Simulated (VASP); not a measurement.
# WS2 in VASP: notebook

Runs on WS2. Level: PBE+D3(BJ). Tasks: single point.

All numbers are computed with VASP 6.6.1; they aren't measurements. Logs are shortened: lines on timing, memory, paths and dates and some standing lists are left out, and cuts for length are marked.

### 1 The cell of the first run

The cell holds a slab with vacuum, 3 atoms: a = 2.970 Å, b = 2.970 Å, c = 32.000 Å, α = 90.00°, β = 90.00°, γ = 120.00°.

### 2 Single point, PBE+D3(BJ)

Input file INCAR:

```
SYSTEM = WS2
ALGO = Normal ; DIPOL = 0.5 0.5 0.500
EDIFF = 1E-6 ; ENCUT = 400
GGA = PE ; GGA_COMPAT = .False.
IDIPOL = 3 ; ISIF = 2
ISMEAR = 0 ; IVDW = 12
LASPH = .True. ; LCHARG = .False.
LDIPOL = .True. ; LREAL = .False.
LWAVE = .False. ; NBANDS = 20
NELM = 120 ; NELMDL = -8
PREC = Accurate ; SIGMA = 0.02
```

Input file KPOINTS:

```
k-points
0
Gamma
  12 12 1
  0 0 0
```

Input file POSCAR:

```
WS2
1.0
    2.9700000000      0.0000000000      0.0000000000
   -1.4850000000      2.5720954492      0.0000000000
    0.0000000000      0.0000000000     32.0000000000
W S
1 2
Direct
    0.0000000000      0.0000000000      0.5000000000
    0.3333333333      0.6666666667      0.5518125000
    0.3333333333      0.6666666667      0.4481875000
```

Potentials or basis: VASP PAW PBE potentials, release 64 (W_sv, S).

On the command line:

```console
cat potpaw_PBE.64/W_sv/POTCAR potpaw_PBE.64/S/POTCAR > POTCAR
mpirun -np 1 vasp_std > vasp.out
```

OUTCAR:

```text
SYSTEM = WS2
   EDIFF = 1E-6
   ENCUT = 400
   GGA = PE
   ISIF = 2
   ISMEAR = 0
   IVDW = 12
   LASPH = .True.
   LREAL = .False.
   NELM = 120
   NELMDL = -8
   PREC = Accurate
 IVDW          = 12

 ion  position               nearest neighbor table
   1  0.000  0.000  0.500-   2 2.39   3 2.39   2 2.39   3 2.39   2 2.39   3 2.39
   2  0.333  0.667  0.552-   1 2.39   1 2.39   1 2.39
   3  0.333  0.667  0.448-   1 2.39   1 2.39   1 2.39

  LATTYP: Found a hexagonal cell.
 ALAT       =     2.9700000000
 C/A-ratio  =    10.7744107744

  Lattice vectors:

 A1 = (   2.9700000000,   0.0000000000,   0.0000000000)
 A2 = (  -1.4850000000,   2.5720954492,   0.0000000000)
 A3 = (   0.0000000000,   0.0000000000,  32.0000000000)

Analysis of symmetry for initial positions (statically):
=====================================================================
 Subroutine PRICEL returns:
 Original cell was already a primitive cell.

 Routine SETGRP: Setting up the symmetry group for a
 hexagonal supercell.

 Subroutine GETGRP returns: Found 12 space group operations
 (whereof 12 operations were pure point group operations)
 out of a pool of 24 trial point group operations.

The static configuration has the point symmetry D_3h.

Analysis of symmetry for dynamics (positions and initial velocities):
=====================================================================
 Subroutine PRICEL returns:
 Original cell was already a primitive cell.

 Routine SETGRP: Setting up the symmetry group for a
 hexagonal supercell.

 Subroutine GETGRP returns: Found 12 space group operations
 (whereof 12 operations were pure point group operations)
 out of a pool of 24 trial point group operations.

The dynamic configuration has the point symmetry D_3h.

 Subroutine INISYM returns: Found 12 space group operations
 (whereof 12 operations are pure point group operations),
 and found     1 'primitive' translations

----------------------------------------------------------------------------------------

                                     Primitive cell

  volume of cell :     244.4520

  direct lattice vectors                    reciprocal lattice vectors
     2.970000000  0.000000000  0.000000000     0.336700337  0.194394030  0.000000000
    -1.485000000  2.572095449  0.000000000     0.000000000  0.388788060  0.000000000
     0.000000000  0.000000000 32.000000000     0.000000000  0.000000000  0.031250000

  length of vectors
[... 84 lines left out ...]
   ISIF   =      2    stress and relaxation
   ISYM   =      2    0-nonsym 1-usesym 2-fastsym
   POTIM  = 0.5000    time-step for ionic-motion
   TEBEG  =    0.0;   TEEND  =   0.0 temperature during run
   PSTRESS=    0.0 pullay stress
   NELECT =      26.0000    total number of electrons
   NUPDOWN=      -1.0000    fix difference up-down
   EMIN   =  10.00;   EMAX   =-10.00  energy-range for DOS
   EFERMI =   0.00;   METHOD = LEGACY
   ISMEAR =     0;   SIGMA  =   0.02  broadening in eV -4-tet -1-fermi 0-gaus
   EFERMI_NEDOS =   21; number of points for ismear=-14 and -15
   IALGO  =     38    algorithm
   IMIX   =      4    mixing-type and parameters
     AMIX     =   0.40;   BMIX     =  1.00
     AMIX_MAG =   1.60;   BMIX_MAG =  1.00
  volume/ion in A,a.u.               =      81.48       549.88
  Fermi-wavevector in a.u.,A,eV,Ry     =   0.775654  1.465774  8.185800  0.601639
  Thomas-Fermi vector in A             =   1.877967
   LORBIT       =      0    0 simple, 1 ext, 2 COOP (PROOUT), +10 PAW based schemes
   GGA     = PE    functional components
   LHFCALC =     F    Hartree Fock is set to
   AEXX    =    0.0000 exact exchange contribution
   IVDW    =    12    specifies the selected vdW correction
   LEPSILON=     F    determine dielectric tensor
   LRPA    =     F    only Hartree local field effects (RPA)
 non-spin polarized calculation
 Gauss-broadening in eV      SIGMA  =   0.02
  energy-cutoff  :      400.00
  volume of cell :      244.45
 maximum number of plane-waves:      4485
 NGX is ok and might be reduce to    20
   NGX =  9   NGY =  9   NGZ =105

 dipolmoment           0.000000      0.000000      0.000000 electrons x Angstroem

 number of electron      26.0000005 magnetization

 dipolmoment           0.000000      0.000000     -0.000000 electrons x Angstroem

 Free energy of the ion-electron system (eV)
  ---------------------------------------------------
  ext. energy  EPLUGINS =         0.00000000
  ---------------------------------------------------
  free energy    TOTEN  =       -23.14798397 eV

  energy without entropy =      -23.14798397  energy(sigma->0) =      -23.14798397

 E-fermi :  -2.5637     XC(G=0):  -2.6267

 val. band max:       -2.7745347262   @ k =   0.3333   0.3333   0.0000
 cond. band min:      -1.2161339798   @ k =   0.1667   0.1667   0.0000
 fundamental gap:      1.5584007464
 Fermi energy:        -2.5636813091

 k-point     1 :       0.0000    0.0000    0.0000
  band No.  band energies     occupation
      1     -76.5239      2.00000
      2     -40.9307      2.00000
      3     -40.4862      2.00000
      4     -40.4862      2.00000
      5     -18.1740      2.00000
      6     -16.6605      2.00000
[... 426 lines left out ...]
     19       5.1034      0.00000
     20       6.6164      0.00000

------------------------ aborting loop because EDIFF is reached ----------------------------------------

 vacuum level on the upper side and lower side of the slab       (xc-potential included)        -0.007        -0.007

 Edisp (eV)   -1.03933

 E8    (eV) :    -0.4679

  FORCE on cell =-STRESS in cart. coord.  units (eV):
  Direction    XX          YY          ZZ          XY          YZ          ZX
  --------------------------------------------------------------------------------------
  -------------------------------------------------------------------------------------
  Total       6.53132     6.53132    -0.66304     0.00000     0.00000     0.00000
  in kB      42.80731    42.80731    -4.34569     0.00000     0.00000     0.00000
  external pressure =       27.09 kB  Pullay stress =        0.00 kB

 VOLUME and BASIS-vectors are now :
 -----------------------------------------------------------------------------
  energy-cutoff  :      400.00
  volume of cell :      244.45
      direct lattice vectors                 reciprocal lattice vectors
     2.970000000  0.000000000  0.000000000     0.336700337  0.194394030  0.000000000
    -1.485000000  2.572095449  0.000000000     0.000000000  0.388788060  0.000000000
     0.000000000  0.000000000 32.000000000     0.000000000  0.000000000  0.031250000

 POSITION                                       TOTAL-FORCE (eV/Angst)
 -----------------------------------------------------------------------------------
      0.00000      0.00000     16.00000         0.000000      0.000000      0.000000
     -0.00000      1.71473     17.65800        -0.000000     -0.000000     -0.190722
     -0.00000      1.71473     14.34200         0.000000      0.000000      0.190722
 -----------------------------------------------------------------------------------
    total drift:                               -0.000000      0.000000     -0.000000

  FREE ENERGIE OF THE ION-ELECTRON SYSTEM (eV)
  ---------------------------------------------------
  free  energy   TOTEN  =       -24.1873095541 eV

  energy  without entropy=      -24.1873095541  energy(sigma->0) =      -24.18730955

 vacuum level on the upper side and lower side of the slab         2.658         2.658
```

It took 1.8 min on 1 thread of Intel Xeon 8481C, shared host; peak memory 0.29 GiB.

Results:

```yaml
Free_energy: -24.1873 eV
Largest_force: 0.191 eV/Å
Band_gap_on_the_k_mesh: 1.56 eV (least direct gap 2.38 eV)
Dispersion_energy_per_atom: -0.346 eV
```

Forces in eV/Å, atoms in the order of the input:
```
W    0.000  0.000  0.000
S    0.000  0.000 -0.191
S    0.000  0.000  0.191
```

Levels at points of the mesh, in eV from the valence-band top:
| k point | band 9 | band 10 | band 11 | band 12 | band 13 | band 14 | band 15 | band 16 | band 17 | band 18 |
| --- | --- | --- | --- | --- | --- | --- | --- | --- | --- | --- |
| (0.00, 0.00, 0.00) | -2.25 | -2.25 | -1.07 | -0.80 | -0.80 | 3.41 | 3.41 | 3.53 | 3.53 | 4.97 |
| (0.50, 0.00, 0.00) | -4.80 | -3.05 | -2.81 | -1.13 | -0.59 | 3.44 | 4.03 | 4.05 | 4.96 | 6.31 |

Caveat: spin-orbit coupling is left out, which moves the levels of the heavy elements.

### 3 Single point, PBE+D3(BJ)

Input file INCAR:

```
  PREC = Accurate
  ENCUT = 400
  EDIFF = 1E-6
  ISMEAR = 0
  SIGMA = 0.02
  LREAL = F
  LASPH = T
  NELM = 120
  ALGO = Normal
  ISIF = 2
  LWAVE = F
  LCHARG = F
  LDIPOL = T
  IDIPOL = 3
  DIPOL = 0.5 0.5 0.500
  GGA = PE
  IVDW = 12
  NBANDS = 20
  GGA_COMPAT = F
  NELMDL = -8
```

Input file KPOINTS:

```
Automatic mesh
0
Gamma
  12 12 1
```

Input file POSCAR:

```
WS2
1.0
    2.9700000000      0.0000000000      0.0000000000
   -1.4850000000      2.5720954492      0.0000000000
    0.0000000000      0.0000000000     32.0000000000
W S
1 2
Direct
    0.0000000000      0.0000000000      0.5000000000
    0.3333333333      0.6666666667      0.5492500000
    0.3333333333      0.6666666667      0.4507500000
```

Potentials or basis: VASP PAW PBE potentials, release 64 (W_sv, S).

On the command line:

```console
cat potpaw_PBE.64/W_sv/POTCAR potpaw_PBE.64/S/POTCAR > POTCAR
mpirun -np 1 vasp_std > vasp.out
```

OUTCAR:

```text
PREC = Accurate
   ENCUT = 400
   EDIFF = 1E-6
   ISMEAR = 0
   LREAL = F
   LASPH = T
   NELM = 120
   ISIF = 2
   GGA = PE
   IVDW = 12
   NELMDL = -8
 IVDW          = 12

 ion  position               nearest neighbor table
   1  0.000  0.000  0.500-   2 2.33   3 2.33   2 2.33   3 2.33   2 2.33   3 2.33
   2  0.333  0.667  0.549-   1 2.33   1 2.33   1 2.33
   3  0.333  0.667  0.451-   1 2.33   1 2.33   1 2.33

  LATTYP: Found a hexagonal cell.
 ALAT       =     2.9700000000
 C/A-ratio  =    10.7744107744

  Lattice vectors:

[... 630 lines left out ...]

  FORCE on cell =-STRESS in cart. coord.  units (eV):
  Direction    XX          YY          ZZ          XY          YZ          ZX
  --------------------------------------------------------------------------------------
  -------------------------------------------------------------------------------------
  Total       8.81430     8.81430     5.24801     0.00000     0.00000     0.00000
  in kB      57.77031    57.77031    34.39633     0.00000     0.00000     0.00000
  external pressure =       49.98 kB  Pullay stress =        0.00 kB

 VOLUME and BASIS-vectors are now :
 -----------------------------------------------------------------------------
  energy-cutoff  :      400.00
  volume of cell :      244.45
      direct lattice vectors                 reciprocal lattice vectors
     2.970000000  0.000000000  0.000000000     0.336700337  0.194394030  0.000000000
    -1.485000000  2.572095449  0.000000000     0.000000000  0.388788060  0.000000000
     0.000000000  0.000000000 32.000000000     0.000000000  0.000000000  0.031250000

 POSITION                                       TOTAL-FORCE (eV/Angst)
 -----------------------------------------------------------------------------------
      0.00000      0.00000     16.00000        -0.000000      0.000000      0.000000
     -0.00000      1.71473     17.57600        -0.000000     -0.000000      1.674613
     -0.00000      1.71473     14.42400         0.000000      0.000000     -1.674613
 -----------------------------------------------------------------------------------
    total drift:                                0.000000     -0.000000     -0.000000

  FREE ENERGIE OF THE ION-ELECTRON SYSTEM (eV)
  ---------------------------------------------------
  free  energy   TOTEN  =       -24.0712318084 eV

  energy  without entropy=      -24.0712318084  energy(sigma->0) =      -24.07123181

 vacuum level on the upper side and lower side of the slab         2.664         2.664
```

stdout:

```text
POSCAR found type information on POSCAR W S
 POSCAR found :  2 types and       3 ions
 scaLAPACK will be used
 LDA part: xc-table for (Slater+PW92), standard interpolation
 POSCAR, INCAR and KPOINTS ok, starting setup
 FFT: planning ... GRIDC
 FFT: planning ... GRID_SOFT
 FFT: planning ... GRID
 WAVECAR not read
 entering main loop
```

Wall time 2 min (1 thread of Intel Xeon (Emerald Rapids), shared host); peak memory 0.29 GiB.

What came out:

- Free energy: -24.0712 eV
- Largest force: 1.675 eV/Å
- Band gap on the k mesh: 1.89 eV (least direct gap 2.77 eV)
- Dispersion energy per atom: -0.353 eV

Forces in eV/Å, atoms in the order of the input:
```
W    0.000  0.000  0.000
S    0.000  0.000  1.675
S    0.000  0.000 -1.675
```

Caveat: spin-orbit coupling is left out, which moves the levels of the heavy elements.

### 4 Single point, PBE+D3(BJ)

This run uses another cell than the first one.

Input file INCAR:

```
SYSTEM = WS2
ALGO = Normal ; DIPOL = 0.5 0.5 0.500
EDIFF = 1E-6 ; ENCUT = 400
GGA = PE ; GGA_COMPAT = .FALSE.
IDIPOL = 3 ; ISIF = 2
ISMEAR = 0 ; IVDW = 12
LASPH = .TRUE. ; LCHARG = .FALSE.
LDIPOL = .TRUE. ; LREAL = .FALSE.
LWAVE = .FALSE. ; NBANDS = 20
NELM = 120 ; NELMDL = -8
PREC = Accurate ; SIGMA = 0.02
```

Input file KPOINTS:

```
k-points
0
G
  12 12 1
  0 0 0
```

Input file POSCAR:

```
WS2
1.0
    3.0330000000      0.0000000000      0.0000000000
   -1.5165000000      2.6266550497      0.0000000000
    0.0000000000      0.0000000000     32.0000000000
W S
1 2
Direct
    0.0000000000      0.0000000000      0.5000000000
    0.3333333333      0.6666666667      0.5505312500
    0.3333333333      0.6666666667      0.4494687500
```

Potentials or basis: VASP PAW PBE potentials, release 64 (W_sv, S).

On the command line:

```console
cat potpaw_PBE.64/W_sv/POTCAR potpaw_PBE.64/S/POTCAR > POTCAR
mpirun -np 1 vasp_std > vasp.out
```

OUTCAR:

```text
SYSTEM = WS2
   EDIFF = 1E-6
   ENCUT = 400
   GGA = PE
   ISIF = 2
   ISMEAR = 0
   IVDW = 12
   LASPH = .TRUE.
   LREAL = .FALSE.
   NELM = 120
   NELMDL = -8
   PREC = Accurate
 IVDW          = 12

 ion  position               nearest neighbor table
   1  0.000  0.000  0.500-   2 2.38   3 2.38   2 2.38   3 2.38   2 2.38   3 2.38
   2  0.333  0.667  0.551-   1 2.38   1 2.38   1 2.38
   3  0.333  0.667  0.449-   1 2.38   1 2.38   1 2.38

  LATTYP: Found a hexagonal cell.
 ALAT       =     3.0330000000
 C/A-ratio  =    10.5506099571

[... 632 lines left out ...]

  FORCE on cell =-STRESS in cart. coord.  units (eV):
  Direction    XX          YY          ZZ          XY          YZ          ZX
  --------------------------------------------------------------------------------------
  -------------------------------------------------------------------------------------
  Total       4.46017     4.46017     0.42124     0.00000    -0.00000     0.00000
  in kB      28.03088    28.03088     2.64737     0.00000    -0.00000     0.00000
  external pressure =       19.57 kB  Pullay stress =        0.00 kB

 VOLUME and BASIS-vectors are now :
 -----------------------------------------------------------------------------
  energy-cutoff  :      400.00
  volume of cell :      254.93
      direct lattice vectors                 reciprocal lattice vectors
     3.033000000  0.000000000  0.000000000     0.329706561  0.190356172  0.000000000
    -1.516500000  2.626655050  0.000000000     0.000000000  0.380712344  0.000000000
     0.000000000  0.000000000 32.000000000     0.000000000  0.000000000  0.031250000

 POSITION                                       TOTAL-FORCE (eV/Angst)
 -----------------------------------------------------------------------------------
      0.00000      0.00000     16.00000         0.000000      0.000000      0.000000
     -0.00000      1.75110     17.61700        -0.000000      0.000000      0.138877
     -0.00000      1.75110     14.38300         0.000000      0.000000     -0.138877
 -----------------------------------------------------------------------------------
    total drift:                                0.000001     -0.000000     -0.000000

  FREE ENERGIE OF THE ION-ELECTRON SYSTEM (eV)
  ---------------------------------------------------
  free  energy   TOTEN  =       -24.4205491202 eV

  energy  without entropy=      -24.4205491202  energy(sigma->0) =      -24.42054912

 vacuum level on the upper side and lower side of the slab         2.564         2.564
```

OSZICAR:

```text
N       E                     dE             d eps       ncg     rms          rms(c)
DAV:   1     0.170852405108E+03    0.17085E+03   -0.11776E+04   928   0.804E+02
DAV:   2    -0.974515602564E+01   -0.18060E+03   -0.17412E+03  1084   0.212E+02
DAV:   3    -0.243870850095E+02   -0.14642E+02   -0.14351E+02  1048   0.621E+01
[... 18 lines left out ...]
DAV:  22    -0.234165980859E+02   -0.11384E-04   -0.31917E-07   764   0.250E-03    0.718E-03
DAV:  23    -0.234166061677E+02   -0.80818E-05   -0.27989E-07   680   0.278E-03    0.264E-03
DAV:  24    -0.234166098224E+02   -0.36547E-05   -0.10529E-07   692   0.146E-03    0.218E-03
DAV:  25    -0.234166108904E+02   -0.10680E-05   -0.23384E-08   568   0.708E-04    0.669E-04
DAV:  26    -0.234166117417E+02   -0.85130E-06   -0.16717E-08   572   0.439E-04
   1 F= -.24420549E+02 E0= -.24420549E+02  d E =-.174005E-46
```

It took 94 s on 1 thread of Intel Xeon (Emerald Rapids), shared host; peak memory 0.29 GiB.

Results:

```yaml
Free_energy: -24.4205 eV
Largest_force: 0.139 eV/Å
Band_gap_on_the_k_mesh: 1.76 eV (least direct gap 2.57 eV)
Dispersion_energy_per_atom: -0.335 eV
```

Forces in eV/Å, atoms in the order of the input:
```
W    0.000  0.000  0.000
S    0.000  0.000  0.139
S    0.000  0.000 -0.139
```

Levels at points of the mesh, in eV from the valence-band top:
```csv
k point,band 9,band 10,band 11,band 12,band 13,band 14,band 15,band 16,band 17,band 18
"(0.00, 0.00, 0.00)",-2.54,-2.54,-1.17,-1.17,-0.70,3.29,3.29,3.30,3.30,5.03
"(0.50, 0.00, 0.00)",-4.73,-3.28,-2.60,-1.09,-0.86,3.53,3.62,4.09,4.94,5.79
```

Caveat: spin-orbit coupling is left out, which moves the levels of the heavy elements.

### 5 Single point, PBE+D3(BJ)

Input file INCAR:

```
SYSTEM = WS2
PREC = Accurate
ENCUT = 400
EDIFF = 1E-6
ISMEAR = 0
SIGMA = 0.02
LREAL = .FALSE.
LASPH = .TRUE.
NELM = 120
ALGO = Normal
ISIF = 2
LWAVE = .FALSE.
LCHARG = .FALSE.
LDIPOL = .TRUE.
IDIPOL = 3
DIPOL = 0.5 0.5 0.500
GGA = PE
IVDW = 12
NBANDS = 20
GGA_COMPAT = .FALSE.
NELMDL = -8
```

Input file KPOINTS:

```
regular mesh
0
G
  12 12 1
  0 0 0
```

Input file POSCAR:

```
WS2
1.0
    2.9700000000      0.0000000000      0.0000000000
   -1.4850000000      2.5720954492      0.0000000000
    0.0000000000      0.0000000000     32.0000000000
W S
1 2
Direct
    0.0000000000      0.0000000000      0.5000000000
    0.3333333333      0.6666666667      0.5454062500
    0.3333333333      0.6666666667      0.4545937500
```

On the command line:

```console
cat potpaw_PBE.64/W_sv/POTCAR potpaw_PBE.64/S/POTCAR > POTCAR
mpirun -np 1 vasp_std > vasp.out
```

It took 100 s on 1 thread of Intel Xeon (Emerald Rapids), shared host; peak memory 0.29 GiB.

The run converged. Its results:

| Property | Result |
| --- | --- |
| Free energy | -23.2371 eV |
| Largest force | 5.283 eV/Å |
| Band gap on the k mesh | 2.31 eV |
| Dispersion energy per atom | -0.362 eV |

Forces in eV/Å, atoms in the order of the input:
```
W    0.000  0.000  0.000
S    0.000  0.000  5.283
S    0.000  0.000 -5.283
```

Levels at points of the mesh, in eV from the valence-band top:
| k point | band 9 | band 10 | band 11 | band 12 | band 13 | band 14 | band 15 | band 16 | band 17 | band 18 |
| --- | --- | --- | --- | --- | --- | --- | --- | --- | --- | --- |
| (0.00, 0.00, 0.00) | -3.53 | -2.25 | -1.82 | -1.82 | -0.07 | 3.63 | 3.63 | 4.22 | 4.22 | 5.34 |
| (0.50, 0.00, 0.00) | -5.25 | -4.08 | -2.16 | -1.07 | -0.94 | 3.84 | 4.31 | 4.64 | 5.97 | 6.20 |

Caveat: spin-orbit coupling is left out, which moves the levels of the heavy elements.

### 6 Overview

| cell | gap on the mesh (eV) | largest force (eV/Å) |
| --- | --- | --- |
| a = 2.970, b = 2.970, c = 32.000 Å, angles 90.0, 90.0, 120.0°, 3 atoms, atomic positions A | 1.56 | 0.19 |
| a = 2.970, b = 2.970, c = 32.000 Å, angles 90.0, 90.0, 120.0°, 3 atoms, atomic positions B | 1.89 | 1.67 |
| a = 3.033, b = 3.033, c = 32.000 Å, angles 90.0, 90.0, 120.0°, 3 atoms, atomic positions C | 1.76 | 0.14 |
| a = 2.970, b = 2.970, c = 32.000 Å, angles 90.0, 90.0, 120.0°, 3 atoms, atomic positions D | 2.31 | 5.28 |

Alike in all rows: task single point; level PBE+D3(BJ); potentials or basis VASP PAW PBE potentials, release 64 (W_sv, S); no spin polarisation; k mesh 12 × 12 × 1; cutoff (eV) 400; smearing gaussian 0.02 eV.

Caveats: spin-orbit coupling is left out, which moves the levels of the heavy elements.

Absolute energies hang on the potentials; compare differences alone.
